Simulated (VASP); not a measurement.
# Hg2SbI (P4/mmm) in VASP: single point with PBE

Aim: the single point of Hg2SbI with PBE.

All numbers are computed with VASP 6.6.1; they aren't measurements. Logs are shortened: lines on timing, memory, paths and dates and some standing lists are left out, and cuts for length are marked.

**1. The cell of the first run**

The structure is tetragonal, space group P4/mmm (No. 123). Conventional cell: a = 6.679 Å, b = 6.679 Å, c = 2.973 Å, α = 90.00°, β = 90.00°, γ = 90.00°. Within 3.9 Å of Hg (site symmetry mmm) lie 2 Hg at 2.97 Å and 2 I at 3.34 Å and 4 Sb at 3.66 Å. Sb (site symmetry 4/mmm) has 2 Sb at 2.97 Å and 8 Hg at 3.66 Å within 3.9 Å. I (site symmetry 4/mmm) has 2 I at 2.97 Å and 4 Hg at 3.34 Å within 3.9 Å.

The cell was generated, and may not be a known phase.

**2. Single point, PBE**

INCAR reads:

```
SYSTEM = Hg2SbI
PREC = Accurate ; ENCUT = 500
EDIFF = 1E-6 ; ISMEAR = 0
SIGMA = 0.15 ; LREAL = .FALSE.
LASPH = .TRUE. ; NELM = 120
ALGO = Normal ; ISIF = 2
LWAVE = .FALSE. ; LCHARG = .FALSE.
GGA = PE ; NBANDS = 26
GGA_COMPAT = .FALSE.
```

KPOINTS reads:

```
regular mesh
0
G
  3 3 3
  0 0 0
```

POSCAR reads:

```
Hg2SbI
1.0
    6.6786727206      0.0000000000      0.0000000000
    0.0000000000      6.6786727206      0.0000000000
    0.0000000000      0.0000000000      2.9733338618
Hg Sb I
2 1 1
Direct
    0.5000000000      0.0000000000      0.0000000000
    0.0000000000      0.5000000000      0.0000000000
    0.5000000000      0.5000000000      0.5000000000
    0.0000000000      0.0000000000      0.0000000000
```

Potentials or basis: VASP PAW PBE potentials, release 64 (Hg, Sb, I).

On the command line:

```console
$ cat potpaw_PBE.64/Hg/POTCAR potpaw_PBE.64/Sb/POTCAR potpaw_PBE.64/I/POTCAR > POTCAR
$ mpirun -np 1 vasp_std > vasp.out
```

OUTCAR:

```text
SYSTEM = Hg2SbI
   PREC = Accurate
   ENCUT = 500
   EDIFF = 1E-6
   ISMEAR = 0
   LREAL = .FALSE.
   LASPH = .TRUE.
   NELM = 120
   ISIF = 2
   GGA = PE

 ion  position               nearest neighbor table
   1  0.500  0.000  0.000-   4 3.34   4 3.34   3 3.66   3 3.66   3 3.66   3 3.66
   2  0.000  0.500  0.000-   4 3.34   4 3.34   3 3.66   3 3.66   3 3.66   3 3.66
   3  0.500  0.500  0.500-   1 3.66   2 3.66   1 3.66   2 3.66   1 3.66   1 3.66   2 3.66   2 3.66

   4  0.000  0.000  0.000-   1 3.34   2 3.34   2 3.34   1 3.34

  LATTYP: Found a simple tetragonal cell.
 ALAT       =     6.6786727206
 C/A-ratio  =     0.4451983180

  Lattice vectors:

 A1 = (   6.6786727206,   0.0000000000,   0.0000000000)
 A2 = (   0.0000000000,   6.6786727206,   0.0000000000)
 A3 = (   0.0000000000,   0.0000000000,   2.9733338618)

Analysis of symmetry for initial positions (statically):
=====================================================================
 Subroutine PRICEL returns:
 Original cell was already a primitive cell.

 Routine SETGRP: Setting up the symmetry group for a
 simple tetragonal supercell.

 Subroutine GETGRP returns: Found 16 space group operations
 (whereof 16 operations were pure point group operations)
 out of a pool of 16 trial point group operations.

The static configuration has the point symmetry D_4h.

Analysis of symmetry for dynamics (positions and initial velocities):
=====================================================================
 Subroutine PRICEL returns:
 Original cell was already a primitive cell.

 Routine SETGRP: Setting up the symmetry group for a
 simple tetragonal supercell.

 Subroutine GETGRP returns: Found 16 space group operations
 (whereof 16 operations were pure point group operations)
 out of a pool of 16 trial point group operations.

The dynamic configuration has the point symmetry D_4h.

 Subroutine INISYM returns: Found 16 space group operations
 (whereof 16 operations are pure point group operations),
 and found     1 'primitive' translations

----------------------------------------------------------------------------------------

                                     Primitive cell

  volume of cell :     132.6246

  direct lattice vectors                    reciprocal lattice vectors
     6.678672721  0.000000000  0.000000000     0.149730349  0.000000000  0.000000000
     0.000000000  6.678672721  0.000000000     0.000000000  0.149730349  0.000000000
     0.000000000  0.000000000  2.973333862     0.000000000  0.000000000  0.336322810

  length of vectors
     6.678672721  6.678672721  2.973333862     0.149730349  0.149730349  0.336322810

  position of ions in fractional coordinates (direct lattice)
     0.500000000  0.000000000  0.000000000
     0.000000000  0.500000000  0.000000000
     0.500000000  0.500000000  0.500000000
     0.000000000  0.000000000  0.000000000

  ion indices of the primitive-cell ions
   primitive index   ion index
                 1           1
                 2           2
                 3           3
                 4           4

----------------------------------------------------------------------------------------

 KPOINTS: regular mesh

Automatic generation of k-mesh.
 Grid dimensions read from file:
 generate k-points for:    3    3    3

 Generating k-lattice:

  Cartesian coordinates                     Fractional coordinates (reciprocal lattice)
     0.049910116  0.000000000  0.000000000     0.333333333  0.000000000  0.000000000
     0.000000000  0.049910116  0.000000000     0.000000000  0.333333333  0.000000000
     0.000000000  0.000000000  0.112107603     0.000000000  0.000000000  0.333333333

  Length of vectors
     0.049910116  0.049910116  0.112107603

  Shift w.r.t. Gamma in fractional coordinates (k-lattice)
     0.000000000  0.000000000  0.000000000

 Subroutine IBZKPT returns following result:
 ===========================================

 Found      6 irreducible k-points:

 Following reciprocal coordinates:
            Coordinates               Weight
  0.000000  0.000000  0.000000      1.000000
  0.333333  0.000000  0.000000      4.000000
  0.333333  0.333333  0.000000      4.000000
  0.000000  0.000000  0.333333      2.000000
  0.333333  0.000000  0.333333      8.000000
  0.333333  0.333333  0.333333      8.000000
   k-points           NKPTS =      6   k-points in BZ     NKDIM =      6   number of bands    NBANDS=     26
   number of dos      NEDOS =    301   number of ions     NIONS =      4
   total plane-waves  NPLWV =  60000
   dimension x,y,z NGX =    50 NGY =   50 NGZ =   24
   dimension x,y,z NGXF=   100 NGYF=  100 NGZF=   48
   ions per type =               2   1   1
   NGX,Y,Z   is equivalent  to a cutoff of  12.45, 12.45, 13.42 a.u.
   NGXF,Y,Z  is equivalent  to a cutoff of  24.89, 24.89, 26.84 a.u.
 SYSTEM =  Hg2SbI
   PREC   = accura    normal or accurate (medium, high low for compatibility)
   ISTART =      0    job   : 0-new  1-cont  2-samecut
   ICHARG =      2    charge: 1-file 2-atom 10-const
   ISPIN  =      1    spin polarized calculation?
   LNONCOLLINEAR =      F non collinear calculations
   LSORBIT =      F    spin-orbit coupling
   LASPH  =      T    aspherical Exc in radial PAW
   ENCUT  =  500.0 eV  36.75 Ry    6.06 a.u.  12.18 12.18  5.42*2*pi/ulx,y,z
   NELM   =    120;   NELMIN=  2; NELMDL= -5     # of ELM steps
   EDIFF  = 0.1E-05   stopping-criterion for ELM
   LREAL  =      F    real-space projection
   EDIFFG = 0.1E-04   stopping-criterion for IOM
   NSW    =      0    number of steps for IOM
   IBRION =     -1    ionic relax: 0-MD 1-quasi-New 2-CG
   NFREE  =      0    steps in history (QN), initial steepest desc. (CG)
   ISIF   =      2    stress and relaxation
   ISYM   =      2    0-nonsym 1-usesym 2-fastsym
   POTIM  = 0.5000    time-step for ionic-motion
   TEBEG  =    0.0;   TEEND  =   0.0 temperature during run
   PSTRESS=    0.0 pullay stress
   NELECT =      36.0000    total number of electrons
   NUPDOWN=      -1.0000    fix difference up-down
   EMIN   =  10.00;   EMAX   =-10.00  energy-range for DOS
   EFERMI =   0.00;   METHOD = LEGACY
   ISMEAR =     0;   SIGMA  =   0.15  broadening in eV -4-tet -1-fermi 0-gaus
   EFERMI_NEDOS =   21; number of points for ismear=-14 and -15
   IALGO  =     38    algorithm
   IMIX   =      4    mixing-type and parameters
     AMIX     =   0.40;   BMIX     =  1.00
     AMIX_MAG =   1.60;   BMIX_MAG =  1.00
  volume/ion in A,a.u.               =      33.16       223.75
  Fermi-wavevector in a.u.,A,eV,Ry     =   1.059988  2.003087 15.287163  1.123575
  Thomas-Fermi vector in A             =   2.195353
   LORBIT       =      0    0 simple, 1 ext, 2 COOP (PROOUT), +10 PAW based schemes
   GGA     = PE    functional components
   LHFCALC =     F    Hartree Fock is set to
   AEXX    =    0.0000 exact exchange contribution
   IVDW    =     0    specifies the selected vdW correction
   LEPSILON=     F    determine dielectric tensor
   LRPA    =     F    only Hartree local field effects (RPA)
 non-spin polarized calculation
 Gauss-broadening in eV      SIGMA  =   0.15
  energy-cutoff  :      500.00
  volume of cell :      132.62
 maximum number of plane-waves:      3377
 NGX is ok and might be reduce to    50
   NGX = 25   NGY = 25   NGZ = 11

 number of electron      36.0000004 magnetization

 Free energy of the ion-electron system (eV)
  ---------------------------------------------------
  ext. energy  EPLUGINS =         0.00000000
  ---------------------------------------------------
  free energy    TOTEN  =        -5.80663264 eV

  energy without entropy =       -5.76493190  energy(sigma->0) =       -5.78578227

 E-fermi :   2.7790     XC(G=0):  -9.0860

 val. band max:        2.6138699711   @ k =   0.3333   0.0000   0.0000
 cond. band min:       2.7794959436   @ k =   0.3333   0.3333   0.0000
 fundamental gap:      0.1656259725
 Fermi energy:         2.7789649525

 k-point     1 :       0.0000    0.0000    0.0000
  band No.  band energies     occupation
      1     -11.0871      2.00000
      2      -6.9137      2.00000
      3      -4.1410      2.00000
      4      -4.1342      2.00000
      5      -3.0580      2.00000
      6      -3.0050      2.00000
[... 18 lines left out ...]
     25       9.8957      0.00000
     26      11.6404      0.00000

 k-point     2 :       0.3333    0.0000    0.0000
  band No.  band energies     occupation
      1     -11.0713      2.00000
      2      -6.8654      2.00000
      3      -4.1500      2.00000
      4      -4.1382      2.00000
      5      -3.1800      2.00000
      6      -3.0361      2.00000
[... 18 lines left out ...]
     25       9.9389      0.00000
     26      11.7958      0.00000

 k-point     3 :       0.3333    0.3333    0.0000
  band No.  band energies     occupation
      1     -11.0561      2.00000
      2      -6.8023      2.00000
      3      -4.1549      2.00000
      4      -4.1506      2.00000
      5      -3.2268      2.00000
      6      -3.2132      2.00000
[... 18 lines left out ...]
     25       9.9893      0.00000
     26      11.7219      0.00000

 k-point     4 :       0.0000    0.0000    0.3333
  band No.  band energies     occupation
      1      -9.6526      2.00000
      2      -5.0883      2.00000
      3      -3.2760      2.00000
      4      -3.2760      2.00000
      5      -3.1758      2.00000
      6      -3.1758      2.00000
[... 18 lines left out ...]
     25       9.0285      0.00000
     26       9.4698      0.00000

 k-point     5 :       0.3333    0.0000    0.3333
  band No.  band energies     occupation
      1      -9.6350      2.00000
      2      -5.0773      2.00000
      3      -3.2682      2.00000
      4      -3.2195      2.00000
      5      -3.1850      2.00000
      6      -3.1739      2.00000
[... 18 lines left out ...]
     25       8.8592      0.00000
     26       9.0579      0.00000

 k-point     6 :       0.3333    0.3333    0.3333
  band No.  band energies     occupation
      1      -9.6174      2.00000
      2      -5.0599      2.00000
      3      -3.2434      2.00000
      4      -3.2198      2.00000
      5      -3.1594      2.00000
      6      -3.1412      2.00000
[... 18 lines left out ...]
     25       8.5429      0.00000
     26       8.8087      0.00000

------------------------ aborting loop because EDIFF is reached ----------------------------------------

  FORCE on cell =-STRESS in cart. coord.  units (eV):
  Direction    XX          YY          ZZ          XY          YZ          ZX
  --------------------------------------------------------------------------------------
  -------------------------------------------------------------------------------------
  Total        0.3051433      0.3051433      0.2100252      0.0000000     -0.0000000     -0.0000000
  in kB        3.6862975      3.6862975      2.5372198      0.0000000     -0.0000000     -0.0000000
  external PRESSURE =       3.3032716 kB  Pullay stress =       0.0000000 kB

 VOLUME and BASIS-vectors are now :
 -----------------------------------------------------------------------------
  energy-cutoff  :      500.00
  volume of cell :      132.62
      direct lattice vectors                 reciprocal lattice vectors
     6.678672721  0.000000000  0.000000000     0.149730349  0.000000000  0.000000000
     0.000000000  6.678672721  0.000000000     0.000000000  0.149730349  0.000000000
     0.000000000  0.000000000  2.973333862     0.000000000  0.000000000  0.336322810

 POSITION                                       TOTAL-FORCE (eV/Angst)
 -----------------------------------------------------------------------------------
      3.33934      0.00000      0.00000         0.000000      0.000000      0.000000
      0.00000      3.33934      0.00000         0.000000      0.000000      0.000000
      3.33934      3.33934      1.48667         0.000000      0.000000      0.000000
      0.00000      0.00000      0.00000         0.000000      0.000000      0.000000
 -----------------------------------------------------------------------------------
    total drift:                                0.000000      0.000000     -0.000000

  FREE ENERGIE OF THE ION-ELECTRON SYSTEM (eV)
  ---------------------------------------------------
  free  energy   TOTEN  =        -5.8066326378 eV

  energy  without entropy=       -5.7649319043  energy(sigma->0) =       -5.78578227
```

It took 38 s on 1 thread of Intel Xeon 8481C, shared host; peak memory 0.24 GiB.

Results:

- Free energy: -5.8066 eV
- Pressure: 0.3 GPa
- Band gap on the k mesh: 0.07 eV (least direct gap 0.44 eV)

Caveat: the k points lie up to 0.70 Å⁻¹ apart; the smearing spreads over this small gap; spin-orbit coupling is left out, which moves the levels of the heavy elements. A k mesh can miss the band edges.

The gap in the log of VASP goes by the Fermi energy; the results here count the filled bands.